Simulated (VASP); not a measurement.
# La3N (P6/mmm) in VASP: notebook

The runs below take La3N through single point, with PBE.

All numbers are computed with VASP 6.6.1; they aren't measurements. Logs are shortened: lines on timing, memory, paths and dates and some standing lists are left out, and cuts for length are marked.

## Step 1: The cell of the first run

The structure is hexagonal, space group P6/mmm (No. 191). Conventional cell: a = 5.023 Å, b = 5.023 Å, c = 4.739 Å, α = 90.00°, β = 90.00°, γ = 120.00°. Within 3.8 Å of La (site symmetry -6m2) lie 9 La at 2.90 to 3.74 Å and 3 N at 2.90 Å. La (site symmetry 6/mmm) has 2 N at 2.37 Å within 3.1 Å. N (site symmetry 6/mmm) has 8 La at 2.37 to 2.90 Å within 3.1 Å.

The cell was generated, and may not be a known phase.

## Step 2: Single point, PBE

Input file INCAR:

```
SYSTEM = La3N
PREC = Accurate
ENCUT = 520
EDIFF = 1E-6
ISMEAR = 0
SIGMA = 0.1
LREAL = .False.
LASPH = .True.
NELM = 100
ALGO = Normal
ISIF = 2
LWAVE = .False.
LCHARG = .False.
GGA = PE
NBANDS = 27
```

Input file KPOINTS:

```
Automatic mesh
0
Gamma
  6 6 4
  0 0 0
```

Input file POSCAR:

```
La3N
1.0
    5.0231688100      0.0000000000      0.0000000000
   -2.5115844000      4.3501917900      0.0000000000
    0.0000000000      0.0000000000      4.7386894500
La N
3 1
Direct
    0.3333333300      0.6666666700      0.5000000000
    0.6666666700      0.3333333300      0.5000000000
    0.0000000000      0.0000000000      0.0000000000
    0.0000000000      0.0000000000      0.5000000000
```

Potentials or basis: VASP PAW PBE potentials, release 64 (La, N).

Launch:

```sh
$ cat potpaw_PBE.64/La/POTCAR potpaw_PBE.64/N/POTCAR > POTCAR
$ mpirun -np 1 vasp_std > vasp.out
```

OUTCAR:

```text
SYSTEM = La3N
   PREC = Accurate
   ENCUT = 520
   EDIFF = 1E-6
   ISMEAR = 0
   LREAL = .False.
   LASPH = .True.
   NELM = 100
   ISIF = 2
   GGA = PE

 ion  position               nearest neighbor table
   1  0.333  0.667  0.500-   2 2.90   2 2.90   2 2.90
   2  0.667  0.333  0.500-   1 2.90   1 2.90   1 2.90
   3  0.000  0.000  0.000-   4 2.37   4 2.37
   4  0.000  0.000  0.500-   3 2.37   3 2.37

  LATTYP: Found a hexagonal cell.
 ALAT       =     5.0231688100
 C/A-ratio  =     0.9433665539

  Lattice vectors:

 A1 = (   5.0231688100,   0.0000000000,   0.0000000000)
 A2 = (  -2.5115844000,   4.3501917900,   0.0000000000)
 A3 = (   0.0000000000,   0.0000000000,   4.7386894500)

Analysis of symmetry for initial positions (statically):
=====================================================================
 Subroutine PRICEL returns:
 Original cell was already a primitive cell.

 Routine SETGRP: Setting up the symmetry group for a
 hexagonal supercell.

 Subroutine GETGRP returns: Found 24 space group operations
 (whereof 24 operations were pure point group operations)
 out of a pool of 24 trial point group operations.

The static configuration has the point symmetry D_6h.

Analysis of symmetry for dynamics (positions and initial velocities):
=====================================================================
 Subroutine PRICEL returns:
 Original cell was already a primitive cell.

 Routine SETGRP: Setting up the symmetry group for a
 hexagonal supercell.

 Subroutine GETGRP returns: Found 24 space group operations
 (whereof 24 operations were pure point group operations)
 out of a pool of 24 trial point group operations.

The dynamic configuration has the point symmetry D_6h.

 Subroutine INISYM returns: Found 24 space group operations
 (whereof 24 operations are pure point group operations),
 and found     1 'primitive' translations

----------------------------------------------------------------------------------------

                                     Primitive cell

  volume of cell :     103.5486

  direct lattice vectors                    reciprocal lattice vectors
     5.023168810  0.000000000  0.000000000     0.199077522  0.114937461  0.000000000
    -2.511584400  4.350191790  0.000000000     0.000000000  0.229874922  0.000000000
     0.000000000  0.000000000  4.738689450     0.000000000  0.000000000  0.211028811

  length of vectors
     5.023168810  5.023168801  4.738689450     0.229874922  0.229874922  0.211028811

  position of ions in fractional coordinates (direct lattice)
     0.333333330  0.666666670  0.500000000
     0.666666670  0.333333330  0.500000000
     0.000000000  0.000000000  0.000000000
     0.000000000  0.000000000  0.500000000

  ion indices of the primitive-cell ions
   primitive index   ion index
                 1           1
                 2           2
                 3           3
                 4           4

----------------------------------------------------------------------------------------

 KPOINTS: Automatic mesh

Automatic generation of k-mesh.
 Grid dimensions read from file:
 generate k-points for:    6    6    4

 Generating k-lattice:

  Cartesian coordinates                     Fractional coordinates (reciprocal lattice)
     0.033179587  0.019156243  0.000000000     0.166666667  0.000000000  0.000000000
     0.000000000  0.038312487  0.000000000     0.000000000  0.166666667  0.000000000
     0.000000000  0.000000000  0.052757203     0.000000000  0.000000000  0.250000000

  Length of vectors
     0.038312487  0.038312487  0.052757203

  Shift w.r.t. Gamma in fractional coordinates (k-lattice)
     0.000000000  0.000000000  0.000000000

 Subroutine IBZKPT returns following result:
 ===========================================

 Found     21 irreducible k-points:

 Following reciprocal coordinates:
            Coordinates               Weight
  0.000000  0.000000  0.000000      1.000000
  0.166667  0.000000  0.000000      6.000000
  0.333333 -0.000000  0.000000      6.000000
  0.500000  0.000000  0.000000      3.000000
  0.166667  0.166667  0.000000      6.000000
  0.333333  0.166667  0.000000     12.000000
[... 13 lines left out ...]
  0.333333  0.166667  0.500000     12.000000
  0.333333  0.333333  0.500000      2.000000
   k-points           NKPTS =     21   k-points in BZ     NKDIM =     21   number of bands    NBANDS=     27
   number of dos      NEDOS =    301   number of ions     NIONS =      4
   total plane-waves  NPLWV =  57600
   dimension x,y,z NGX =    40 NGY =   40 NGZ =   36
   dimension x,y,z NGXF=    80 NGYF=   80 NGZF=   72
   ions per type =               3   1
   NGX,Y,Z   is equivalent  to a cutoff of  13.24, 13.24, 12.63 a.u.
   NGXF,Y,Z  is equivalent  to a cutoff of  26.48, 26.48, 25.26 a.u.
 SYSTEM =  La3N
   PREC   = accura    normal or accurate (medium, high low for compatibility)
   ISTART =      0    job   : 0-new  1-cont  2-samecut
   ICHARG =      2    charge: 1-file 2-atom 10-const
   ISPIN  =      1    spin polarized calculation?
   LNONCOLLINEAR =      F non collinear calculations
   LSORBIT =      F    spin-orbit coupling
   LASPH  =      T    aspherical Exc in radial PAW
   ENCUT  =  520.0 eV  38.22 Ry    6.18 a.u.   9.34  9.34  8.81*2*pi/ulx,y,z
   NELM   =    100;   NELMIN=  2; NELMDL= -5     # of ELM steps
   EDIFF  = 0.1E-05   stopping-criterion for ELM
   LREAL  =      F    real-space projection
   EDIFFG = 0.1E-04   stopping-criterion for IOM
   NSW    =      0    number of steps for IOM
   IBRION =     -1    ionic relax: 0-MD 1-quasi-New 2-CG
   NFREE  =      0    steps in history (QN), initial steepest desc. (CG)
   ISIF   =      2    stress and relaxation
   ISYM   =      2    0-nonsym 1-usesym 2-fastsym
   POTIM  = 0.5000    time-step for ionic-motion
   TEBEG  =    0.0;   TEEND  =   0.0 temperature during run
   PSTRESS=    0.0 pullay stress
   NELECT =      38.0000    total number of electrons
   NUPDOWN=      -1.0000    fix difference up-down
   EMIN   =  10.00;   EMAX   =-10.00  energy-range for DOS
   EFERMI =   0.00;   METHOD = LEGACY
   ISMEAR =     0;   SIGMA  =   0.10  broadening in eV -4-tet -1-fermi 0-gaus
   EFERMI_NEDOS =   21; number of points for ismear=-14 and -15
   IALGO  =     38    algorithm
   IMIX   =      4    mixing-type and parameters
     AMIX     =   0.40;   BMIX     =  1.00
     AMIX_MAG =   1.60;   BMIX_MAG =  1.00
  volume/ion in A,a.u.               =      25.89       174.70
  Fermi-wavevector in a.u.,A,eV,Ry     =   1.172073  2.214896 18.691064  1.373754
  Thomas-Fermi vector in A             =   2.308507
   LORBIT       =      0    0 simple, 1 ext, 2 COOP (PROOUT), +10 PAW based schemes
   GGA     = PE    functional components
   LHFCALC =     F    Hartree Fock is set to
   AEXX    =    0.0000 exact exchange contribution
   IVDW    =     0    specifies the selected vdW correction
   LEPSILON=     F    determine dielectric tensor
   LRPA    =     F    only Hartree local field effects (RPA)
 non-spin polarized calculation
 Gauss-broadening in eV      SIGMA  =   0.10
  energy-cutoff  :      520.00
  volume of cell :      103.55
 maximum number of plane-waves:      2808
 NGX is ok and might be reduce to    40

 number of electron      37.9999997 magnetization

 Free energy of the ion-electron system (eV)
  ---------------------------------------------------
  ext. energy  EPLUGINS =         0.00000000
  ---------------------------------------------------
  free energy    TOTEN  =       -23.48436165 eV

  energy without entropy =      -23.46775736  energy(sigma->0) =      -23.47605951

 E-fermi :   8.8364     XC(G=0): -10.1716

 val. band max:        8.8247389330   @ k =   0.0000   0.0000   0.0000
 cond. band min:       8.8368385903   @ k =   0.3333   0.1667   0.5000
 fundamental gap:      0.0120996572
 Fermi energy:         8.8364095646

 k-point     1 :       0.0000    0.0000    0.0000
  band No.  band energies     occupation
      1     -24.4099      2.00000
      2     -23.1308      2.00000
      3     -23.0356      2.00000
      4      -9.2516      2.00000
      5      -9.2516      2.00000
      6      -8.1537      2.00000
[... 19 lines left out ...]
     26      10.7806      0.00000
     27      10.8706      0.00000

 k-point     2 :       0.1667    0.0000    0.0000
  band No.  band energies     occupation
      1     -24.3417      2.00000
      2     -23.2164      2.00000
      3     -23.0380      2.00000
      4      -9.3502      2.00000
      5      -9.1468      2.00000
      6      -8.0637      2.00000
[... 19 lines left out ...]
     26      10.8159      0.00000
     27      10.8180      0.00000

 k-point     3 :       0.3333   -0.0000    0.0000
  band No.  band energies     occupation
      1     -24.1614      2.00000
      2     -23.4312      2.00000
      3     -23.0431      2.00000
      4      -9.5189      2.00000
      5      -8.9317      2.00000
      6      -7.8171      2.00000
[... 19 lines left out ...]
     26      10.4086      0.00000
     27      10.5894      0.00000

 k-point     4 :       0.5000    0.0000    0.0000
  band No.  band energies     occupation
      1     -24.0109      2.00000
      2     -23.5989      2.00000
      3     -23.0457      2.00000
      4      -9.5930      2.00000
      5      -8.8190      2.00000
      6      -7.5410      2.00000
[... 19 lines left out ...]
     26      10.5302      0.00000
     27      10.6728      0.00000
[... 426 lines left out ...]
      4      -9.6107      2.00000
      5      -8.8491      2.00000
      6      -8.3062      2.00000
[... 19 lines left out ...]
     26      10.7094      0.00000
     27      10.9438      0.00000

 k-point    20 :       0.3333    0.1667    0.5000
  band No.  band energies     occupation
      1     -24.0074      2.00000
      2     -23.5898      2.00000
      3     -23.0388      2.00000
      4      -9.8743      2.00000
      5      -8.6835      2.00000
      6      -7.8964      2.00000
[... 19 lines left out ...]
     26      10.6167      0.00000
     27      10.6700      0.00000

 k-point    21 :       0.3333    0.3333    0.5000
  band No.  band energies     occupation
      1     -23.8032      2.00000
      2     -23.8032      2.00000
      3     -23.0383      2.00000
      4     -10.0640      2.00000
      5      -7.8212      2.00000
      6      -7.8212      2.00000
[... 19 lines left out ...]
     26      10.5447      0.00000
     27      10.5566      0.00000

------------------------ aborting loop because EDIFF is reached ----------------------------------------

  FORCE on cell =-STRESS in cart. coord.  units (eV):
  Direction    XX          YY          ZZ          XY          YZ          ZX
  --------------------------------------------------------------------------------------
  -------------------------------------------------------------------------------------
  Total        2.2895080      2.2895080      4.9347095      0.0000000      0.0000000      0.0000000
  in kB       35.4248744     35.4248743     76.3532893      0.0000000      0.0000000      0.0000000
  external PRESSURE =      49.0676793 kB  Pullay stress =       0.0000000 kB

 VOLUME and BASIS-vectors are now :
 -----------------------------------------------------------------------------
  energy-cutoff  :      520.00
  volume of cell :      103.55
      direct lattice vectors                 reciprocal lattice vectors
     5.023168810  0.000000000  0.000000000     0.199077522  0.114937461  0.000000000
    -2.511584400  4.350191790  0.000000000     0.000000000  0.229874922  0.000000000
     0.000000000  0.000000000  4.738689450     0.000000000  0.000000000  0.211028811

 POSITION                                       TOTAL-FORCE (eV/Angst)
 -----------------------------------------------------------------------------------
     -0.00000      2.90013      2.36934         0.000000     -0.000000     -0.000000
      2.51158      1.45006      2.36934        -0.000000      0.000000      0.000000
      0.00000      0.00000      0.00000         0.000000      0.000000      0.000000
      0.00000      0.00000      2.36934         0.000000      0.000000      0.000000
 -----------------------------------------------------------------------------------
    total drift:                                0.000000      0.000000      0.000000

  FREE ENERGIE OF THE ION-ELECTRON SYSTEM (eV)
  ---------------------------------------------------
  free  energy   TOTEN  =       -23.4843616486 eV

  energy  without entropy=      -23.4677573618  energy(sigma->0) =      -23.47605951
```

Wall time 2.9 min (1 thread of Intel Xeon 8259CL, shared host); peak memory 0.26 GiB.

Results:

```
Free energy            : -23.4844 eV
Pressure               : 4.9 GPa
Band gap on the k mesh : zero (bands 19 and 20 overlap by 0.90 eV)
```

Levels at points of the mesh, in eV from the Fermi level:
```tsv
k point	band 15	band 16	band 17	band 18	band 19	band 20	band 21	band 22	band 23	band 24
(0.00, 0.00, 0.00)	-2.93	-2.55	-0.62	-0.01	-0.01	0.42	0.42	0.87	0.87	1.01
(0.50, 0.00, 0.00)	-2.97	-1.09	-1.03	-0.81	-0.47	-0.42	0.84	0.86	1.32	1.41
(0.00, 0.00, 0.50)	-3.46	-3.45	-1.39	-1.39	-0.35	1.01	1.37	1.64	1.64	1.87
(0.50, 0.00, 0.50)	-3.68	-3.56	-0.76	-0.73	-0.30	1.34	1.42	1.43	1.47	1.51
```

Caveat: the cell stands under pressure; spin-orbit coupling is left out, which moves the levels of the heavy elements.

## Step 3: Single point, PBE

This run uses another cell than the first one, of 27.77 Å³/atom.

Input file INCAR:

```
PREC = Accurate
ENCUT = 520
EDIFF = 1E-6
ISMEAR = 0
SIGMA = 0.1
LREAL = F
LASPH = T
NELM = 80
ALGO = Normal
ISIF = 2
LWAVE = F
LCHARG = F
GGA = PE
NBANDS = 27
```

Input file KPOINTS:

```
Automatic mesh
0
Gamma
  6 6 4
```

Input file POSCAR:

```
La3N
1.0
    5.1139800503     -0.0000000029      0.0000000000
   -2.5569900226      4.4288366395      0.0000000000
    0.0000000000      0.0000000000      4.9037890284
La N
3 1
Direct
    0.3333333333      0.6666666667      0.5000000000
    0.6666666667      0.3333333333      0.5000000000
    0.0000000000      0.0000000000      0.0000000000
    0.0000000000      0.0000000000      0.5000000000
```

Potentials or basis: VASP PAW PBE potentials, release 64 (La, N).

Launch:

```sh
$ cat potpaw_PBE.64/La/POTCAR potpaw_PBE.64/N/POTCAR > POTCAR
$ mpirun -np 1 vasp_std > vasp.out
```

Run time: 2.6 min. Hardware: 1 thread of Intel Xeon 8259CL, shared host; peak memory 0.27 GiB.

Results (log left out):

| Property | Result |
| --- | --- |
| Free energy | -23.6010 eV |
| Pressure | -0.3 GPa |
| Band gap on the k mesh | zero (bands 19 and 20 overlap by 0.77 eV) |

Stress tensor (GPa, compression positive):
```
-0.32  0.00  0.00
 0.00 -0.32  0.00
 0.00  0.00 -0.23
```

Levels at points of the mesh, in eV from the Fermi level:
```tsv
k point	band 17	band 18	band 19	band 20	band 21	band 22
(0.00, 0.00, 0.00)	-0.86	0.02	0.02	0.48	0.48	0.85
(0.50, 0.00, 0.00)	-1.01	-0.94	-0.46	-0.38	0.77	0.83
(0.00, 0.00, 0.50)	-1.20	-1.20	-0.52	0.87	1.32	1.55
(0.50, 0.00, 0.50)	-0.69	-0.67	-0.29	1.14	1.30	1.37
```

Caveat: spin-orbit coupling is left out, which moves the levels of the heavy elements.

The gap in the log of VASP goes by the Fermi energy; the results here count the filled bands.